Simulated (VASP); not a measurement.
# Cd2Te (P6/mmm) in VASP: relaxation of cell and atoms with PBE

Aim: the relaxation of cell and atoms of Cd2Te with PBE.

Program: VASP 6.6.1. These are calculated values, not measurements. Logs are shortened: lines on timing, memory, paths and dates and some standing lists are left out, and cuts for length are marked.

**1. The cell of the first run**

The structure is hexagonal, space group P6/mmm (No. 191). The conventional cell has a = 4.053 Å, b = 4.053 Å, c = 7.040 Å, α = 90.00°, β = 90.00°, γ = 120.00°. Within 2.7 Å of Cd (site symmetry 6mm) lie 1 Te at 2.05 Å. Within 2.7 Å of Te (site symmetry 6/mmm) lie 2 Cd at 2.05 Å.

The cell was generated, and may not be a known phase.

**2. Relaxation of cell and atoms, PBE**

INCAR

```
PREC = Accurate
ENCUT = 500
EDIFF = 1E-7
ISMEAR = 0
SIGMA = 0.2
LREAL = False
LASPH = True
NELM = 120
ALGO = Normal
ISIF = 3
LWAVE = False
LCHARG = False
GGA = PE
IBRION = 2
NSW = 36
EDIFFG = -0.08
GGA_COMPAT = False
NELMIN = 4
```

KPOINTS

```
regular mesh
0
Gamma
  6 6 3
```

POSCAR

```
Cd2Te
1.0
    4.0532992300      0.0000000000      0.0000000000
   -2.0266496100      3.5102601000      0.0000000000
    0.0000000000      0.0000000000      7.0402508000
Cd Te
2 1
Direct
    0.0000000000      0.0000000000      0.7908991700
    0.0000000000      0.0000000000      0.2091008300
    0.0000000000      0.0000000000      0.5000000000
```

Potentials or basis: VASP PAW PBE potentials, release 64 (Cd, Te).

On the command line:

```console
cat potpaw_PBE.64/Cd/POTCAR potpaw_PBE.64/Te/POTCAR > POTCAR
mpirun -np 1 vasp_std > vasp.out
```

OUTCAR:

```text
PREC = Accurate
   ENCUT = 500
   EDIFF = 1E-7
   ISMEAR = 0
   LREAL = False
   LASPH = True
   NELM = 120
   ISIF = 3
   GGA = PE
   IBRION = 2
   NSW = 36
   EDIFFG = -0.08
   NELMIN = 4

 ion  position               nearest neighbor table
   1  0.000  0.000  0.791-   3 2.05   2 2.94
   2  0.000  0.000  0.209-   3 2.05   1 2.94
   3  0.000  0.000  0.500-   1 2.05   2 2.05

  LATTYP: Found a hexagonal cell.
 ALAT       =     4.0532992300
 C/A-ratio  =     1.7369185941

  Lattice vectors:

 A1 = (   4.0532992300,   0.0000000000,   0.0000000000)
 A2 = (  -2.0266496100,   3.5102601000,   0.0000000000)
 A3 = (   0.0000000000,   0.0000000000,   7.0402508000)

Analysis of symmetry for initial positions (statically):
=====================================================================
 Subroutine PRICEL returns:
 Original cell was already a primitive cell.

 Routine SETGRP: Setting up the symmetry group for a
 hexagonal supercell.

 Subroutine GETGRP returns: Found 24 space group operations
 (whereof 24 operations were pure point group operations)
 out of a pool of 24 trial point group operations.

The static configuration has the point symmetry D_6h.

Analysis of symmetry for dynamics (positions and initial velocities):
=====================================================================
 Subroutine PRICEL returns:
 Original cell was already a primitive cell.

 Routine SETGRP: Setting up the symmetry group for a
 hexagonal supercell.

 Subroutine GETGRP returns: Found 24 space group operations
 (whereof 24 operations were pure point group operations)
 out of a pool of 24 trial point group operations.

The dynamic configuration has the point symmetry D_6h.

 Subroutine INISYM returns: Found 24 space group operations
 (whereof 24 operations are pure point group operations),
 and found     1 'primitive' translations

----------------------------------------------------------------------------------------

                                     Primitive cell

  volume of cell :     100.1696

  direct lattice vectors                    reciprocal lattice vectors
     4.053299230  0.000000000  0.000000000     0.246712602  0.142439587  0.000000000
    -2.026649610  3.510260100  0.000000000     0.000000000  0.284879175  0.000000000
     0.000000000  0.000000000  7.040250800     0.000000000  0.000000000  0.142040394

  length of vectors
     4.053299230  4.053299225  7.040250800     0.284879174  0.284879175  0.142040394

  position of ions in fractional coordinates (direct lattice)
     0.000000000  0.000000000  0.790899170
     0.000000000  0.000000000  0.209100830
     0.000000000  0.000000000  0.500000000

  ion indices of the primitive-cell ions
   primitive index   ion index
                 1           1
                 2           2
                 3           3

----------------------------------------------------------------------------------------

 KPOINTS: regular mesh

Automatic generation of k-mesh.
 Grid dimensions read from file:
 generate k-points for:    6    6    3

 Generating k-lattice:

  Cartesian coordinates                     Fractional coordinates (reciprocal lattice)
     0.041118767  0.023739931  0.000000000     0.166666667  0.000000000  0.000000000
     0.000000000  0.047479862  0.000000000     0.000000000  0.166666667  0.000000000
     0.000000000  0.000000000  0.047346798     0.000000000  0.000000000  0.333333333

  Length of vectors
     0.047479862  0.047479862  0.047346798

  Shift w.r.t. Gamma in fractional coordinates (k-lattice)
     0.000000000  0.000000000  0.000000000

 Subroutine IBZKPT returns following result:
 ===========================================

 Found     14 irreducible k-points:

 Following reciprocal coordinates:
            Coordinates               Weight
  0.000000  0.000000  0.000000      1.000000
  0.166667  0.000000  0.000000      6.000000
  0.333333  0.000000  0.000000      6.000000
  0.500000  0.000000  0.000000      3.000000
  0.166667  0.166667  0.000000      6.000000
  0.333333  0.166667  0.000000     12.000000
  0.333333  0.333333  0.000000      2.000000
  0.000000  0.000000  0.333333      2.000000
  0.166667  0.000000  0.333333     12.000000
  0.333333  0.000000  0.333333     12.000000
  0.500000  0.000000  0.333333      6.000000
  0.166667  0.166667  0.333333     12.000000
  0.333333  0.166667  0.333333     24.000000
  0.333333  0.333333  0.333333      4.000000
   k-points           NKPTS =     14   k-points in BZ     NKDIM =     14   number of bands    NBANDS=     19
   number of dos      NEDOS =    301   number of ions     NIONS =      3
   total plane-waves  NPLWV =  48600
   dimension x,y,z NGX =    30 NGY =   30 NGZ =   54
   dimension x,y,z NGXF=    60 NGYF=   60 NGZF=  108
   ions per type =               2   1
   NGX,Y,Z   is equivalent  to a cutoff of  12.30, 12.30, 12.75 a.u.
   NGXF,Y,Z  is equivalent  to a cutoff of  24.61, 24.61, 25.50 a.u.
 SYSTEM =  unknown system
   PREC   = accura    normal or accurate (medium, high low for compatibility)
   ISTART =      0    job   : 0-new  1-cont  2-samecut
   ICHARG =      2    charge: 1-file 2-atom 10-const
   ISPIN  =      1    spin polarized calculation?
   LNONCOLLINEAR =      F non collinear calculations
   LSORBIT =      F    spin-orbit coupling
   LASPH  =      T    aspherical Exc in radial PAW
   ENCUT  =  500.0 eV  36.75 Ry    6.06 a.u.   7.39  7.39 12.84*2*pi/ulx,y,z
   NELM   =    120;   NELMIN=  4; NELMDL= -5     # of ELM steps
   EDIFF  = 0.1E-06   stopping-criterion for ELM
   LREAL  =      F    real-space projection
   EDIFFG = -.8E-01   stopping-criterion for IOM
   NSW    =     36    number of steps for IOM
   IBRION =      2    ionic relax: 0-MD 1-quasi-New 2-CG
   NFREE  =      1    steps in history (QN), initial steepest desc. (CG)
   ISIF   =      3    stress and relaxation
   ISYM   =      2    0-nonsym 1-usesym 2-fastsym
   POTIM  = 0.5000    time-step for ionic-motion
   TEBEG  =    0.0;   TEEND  =   0.0 temperature during run
   PSTRESS=    0.0 pullay stress
   NELECT =      30.0000    total number of electrons
   NUPDOWN=      -1.0000    fix difference up-down
   EMIN   =  10.00;   EMAX   =-10.00  energy-range for DOS
   EFERMI =   0.00;   METHOD = LEGACY
   ISMEAR =     0;   SIGMA  =   0.20  broadening in eV -4-tet -1-fermi 0-gaus
   EFERMI_NEDOS =   21; number of points for ismear=-14 and -15
   IALGO  =     38    algorithm
   IMIX   =      4    mixing-type and parameters
     AMIX     =   0.40;   BMIX     =  1.00
     AMIX_MAG =   1.60;   BMIX_MAG =  1.00
  volume/ion in A,a.u.               =      33.39       225.33
  Fermi-wavevector in a.u.,A,eV,Ry     =   1.095309  2.069833 16.322926  1.199701
  Thomas-Fermi vector in A             =   2.231630
   LORBIT       =      0    0 simple, 1 ext, 2 COOP (PROOUT), +10 PAW based schemes
   GGA     = PE    functional components
   LHFCALC =     F    Hartree Fock is set to
   AEXX    =    0.0000 exact exchange contribution
   IVDW    =     0    specifies the selected vdW correction
   LEPSILON=     F    determine dielectric tensor
   LRPA    =     F    only Hartree local field effects (RPA)
 conjugate gradient relaxation of ions
 non-spin polarized calculation
 Gauss-broadening in eV      SIGMA  =   0.20
  energy-cutoff  :      500.00
  volume of cell :      100.17
 maximum number of plane-waves:      2570
 NGX is ok and might be reduce to    30

--------------------------------------- Ionic step        1  -------------------------------------------

 number of electron      30.0000010 magnetization

 Free energy of the ion-electron system (eV)
  ---------------------------------------------------
  ext. energy  EPLUGINS =         0.00000000
  ---------------------------------------------------
  free energy    TOTEN  =         3.28711364 eV

  energy without entropy =        3.30345679  energy(sigma->0) =        3.29528522

------------------------ aborting loop because EDIFF is reached ----------------------------------------

  FORCE on cell =-STRESS in cart. coord.  units (eV):
  Direction    XX          YY          ZZ          XY          YZ          ZX
  --------------------------------------------------------------------------------------
  -------------------------------------------------------------------------------------
  Total        1.7617370      1.7617370     62.7177667      0.0000000      0.0000000      0.0000000
  in kB       28.1783504     28.1783503   1003.1481432      0.0000000      0.0000000      0.0000000
  external PRESSURE =     353.1682813 kB  Pullay stress =       0.0000000 kB
[... 59 lines left out ...]
  energy  without entropy=        7.4555885663  energy(sigma->0) =        7.40298835

--------------------------------------- Ionic step        3  -------------------------------------------

 number of electron      29.9999941 magnetization

 E-fermi :  -0.0296     XC(G=0):  -7.2388

 val. band max:       -0.1056796524   @ k =   0.1667   0.0000   0.3333
 cond. band min:      -0.0135933505   @ k =   0.3333   0.1667   0.3333
 fundamental gap:      0.0920863019
 Fermi energy:        -0.0296393826

 k-point     1 :       0.0000    0.0000    0.0000
  band No.  band energies     occupation
      1     -10.3373      2.00000
      2      -9.5606      2.00000
      3      -9.0665      2.00000
      4      -9.0665      2.00000
      5      -8.8016      2.00000
      6      -8.8016      2.00000
[... 11 lines left out ...]
     18       6.1182      0.00000
     19       7.2713      0.00000
[... 314 lines left out ...]
  FREE ENERGIE OF THE ION-ELECTRON SYSTEM (eV)
  ---------------------------------------------------
  free  energy   TOTEN  =        -2.0869283462 eV

  energy  without entropy=       -2.0062146610  energy(sigma->0) =       -2.04657150

 E-fermi :   4.0291     XC(G=0): -10.0718

 val. band max:        4.0264987625   @ k =   0.1667   0.0000   0.0000
 cond. band min:       4.2336042763   @ k =   0.1667   0.1667   0.0000
 fundamental gap:      0.2071055138
 Fermi energy:         4.0291091051

 k-point     1 :       0.0000    0.0000    0.0000
  band No.  band energies     occupation
      1     -10.4046      2.00000
      2      -5.0663      2.00000
      3      -4.9561      2.00000
      4      -4.6160      2.00000
      5      -4.6160      2.00000
      6      -4.5988      2.00000
[... 11 lines left out ...]
     18       9.5905      0.00000
     19      12.8663      0.00000
[... 269 lines left out ...]
      3      -4.6186      2.00000
      4      -4.4754      2.00000
      5      -4.4754      2.00000
      6      -4.4499      2.00000
[... 11 lines left out ...]
     18       6.7838      0.00000
     19       6.8667      0.00000

[... ionic steps 4 to 25 ...]

--------------------------------------- Ionic step       26  -------------------------------------------

 number of electron      30.0000017 magnetization

------------------------ aborting loop because EDIFF is reached ----------------------------------------

  FORCE on cell =-STRESS in cart. coord.  units (eV):
  Direction    XX          YY          ZZ          XY          YZ          ZX
  --------------------------------------------------------------------------------------
  -------------------------------------------------------------------------------------
  Total        0.0270279      0.0270279     -0.3682653      0.0000000      0.0000000     -0.0000000
  in kB        0.5192819      0.5192819     -7.0754009      0.0000000      0.0000000     -0.0000000
  external PRESSURE =      -2.0122791 kB  Pullay stress =       0.0000000 kB
[... 59 lines left out ...]
  energy  without entropy=       -4.4476585534  energy(sigma->0) =       -4.46080018

--------------------------------------- Ionic step       28  -------------------------------------------

 number of electron      29.9999995 magnetization

 Free energy of the ion-electron system (eV)
  ---------------------------------------------------
  ext. energy  EPLUGINS =         0.00000000
  ---------------------------------------------------
  free energy    TOTEN  =        -4.47510364 eV

  energy without entropy =       -4.44677649  energy(sigma->0) =       -4.46094007

 E-fermi :   3.7033     XC(G=0):  -9.8616

 val. band max:        3.5295710693   @ k =   0.3333   0.1667   0.3333
 cond. band min:       3.7594056636   @ k =   0.1667   0.0000   0.0000
 fundamental gap:      0.2298345943
 Fermi energy:         3.7032553121

 k-point     1 :       0.0000    0.0000    0.0000
  band No.  band energies     occupation
      1     -10.2992      2.00000
      2      -5.3729      2.00000
      3      -5.1945      2.00000
      4      -4.9508      2.00000
      5      -4.9508      2.00000
      6      -4.9262      2.00000
[... 11 lines left out ...]
     18       9.4469      0.00000
     19      12.4329      0.00000
[... 314 lines left out ...]
  FREE ENERGIE OF THE ION-ELECTRON SYSTEM (eV)
  ---------------------------------------------------
  free  energy   TOTEN  =        -4.4751036423 eV

  energy  without entropy=       -4.4467764928  energy(sigma->0) =       -4.46094007

 reached required accuracy - stopping structural energy minimisation
```

Wall time 11 min (1 thread of Intel Xeon 8481C, shared host); peak memory 0.24 GiB.

Results:

```yaml
Free_energy: -4.4751 eV
Relaxed_volume: 27.56 Å³/atom
Relaxed_cell: a = 3.149 Å, b = 3.149 Å, c = 9.630 Å, α = 90.00°, β = 90.00°, γ = 120.00°
Space_group_after_relaxing_to_0.1_Å: P6/mmm (No. 191)
Pressure_after_relaxing: 0.1 GPa
Largest_force_after_relaxing: 0.012 eV/Å
Band_gap_on_the_k_mesh: zero (bands 15 and 16 overlap by 1.15 eV)
```

Forces in eV/Å, atoms in the order of the input:
```
Cd   0.000  0.000 -0.012
Cd   0.000  0.000  0.012
Te   0.000  0.000  0.000
```

Final structure:
```
Cd Te
1.0
     3.14859    0.00000    0.00000
    -1.57430    2.72676    0.00000
     0.00000    0.00000    9.63014
Cd Te
2 1
Direct
  0.00000 0.00000 0.83717
  0.00000 0.00000 0.16283
  0.00000 0.00000 0.50000
```

Levels at points of the mesh, in eV from the Fermi level:
| k point | band 13 | band 14 | band 15 | band 16 | band 17 | band 18 |
| --- | --- | --- | --- | --- | --- | --- |
| (0.00, 0.00, 0.00) | -6.28 | -2.36 | -0.63 | 3.98 | 3.98 | 5.74 |
| (0.50, 0.00, 0.00) | -2.19 | -0.84 | -0.80 | 0.07 | 0.89 | 2.41 |

Caveat: the volume moved by over 15 % at a fixed basis, so the end points are rough; spin-orbit coupling is left out, which moves the levels of the heavy elements.

The gap in the log of VASP goes by the Fermi energy; the results here count the filled bands.